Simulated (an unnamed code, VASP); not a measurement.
**TaN in VASP and in the unnamed code**

```xyz
2
Lattice="2.9380 0.0661 0.0000 -1.4118 2.5113 0.0000 0.0000 0.0000 2.8830" Properties=species:S:1:pos:R:3 pbc="T T T"
Ta    0.0382    1.6963    1.4415
N     0.0000    0.0000    0.0000
```

Change from the starting cell: strain +0.0450 x Voigt [0, 0, 0, 0, 0, 1], atoms carried along.

Alike in both runs: task single point; functional r2SCAN; k mesh 18 × 18 × 16; occupations gaussian, width 0.15 eV; no spin polarisation.

```csv
,VASP,unnamed code
version,VASP 6.6.1,unnamed code
potentials or method,"VASP PAW PBE potentials, release 64 (Ta_pv, N)","scalar-relativistic, plane waves, PAW"
plane-wave cutoff (eV),520,500
valence electrons in the cell,16,18
```

|  | VASP | unnamed code | unnamed code less VASP |
| --- | --- | --- | --- |
| gap on the k mesh at the Fermi level (eV) | none | none | - |
| pressure (GPa) | 1.9 | 0.3 | -1.60 |
| traceless stress, the component that is largest in VASP (GPa) | -10.94 | -10.94 | -0.002 |
| rms of the force components (eV/Å) | 0.039 | 0.036 | -0.0032 |

VASP's potentials were made for PBE, not for r2SCAN. Atom by atom the forces differ by 0.003 eV/Å (rms over components). A gap of «none» marks a metal or a gap that the smearing closes. VASP's potentials hold 16 valence electrons a cell and the unnamed code's 18, so a difference there can come from the potentials and not from the codes.

Spin-orbit coupling is off throughout.

How long it took:

|  | VASP | unnamed code |
| --- | --- | --- |
| wall time | not given | 47 s |
| run on | 1 core | 1 thread |
| processor | Intel Xeon 6975P-C (Granite Rapids) | Intel Xeon 6975P-C (Granite Rapids) |
| launch command | `mpirun -np 1 vasp_std > vasp.out` | `dft run input.yaml --threads 1 --pin off --max-ram 2560MiB --backend cpu --events-out ev --progress --plain --runs-dir out` |

Each time is that of a single run on a host shared with other jobs, which can slow it. A time includes anything else that the run computed. The unnamed code was a development build. These times show the scale of the cost.
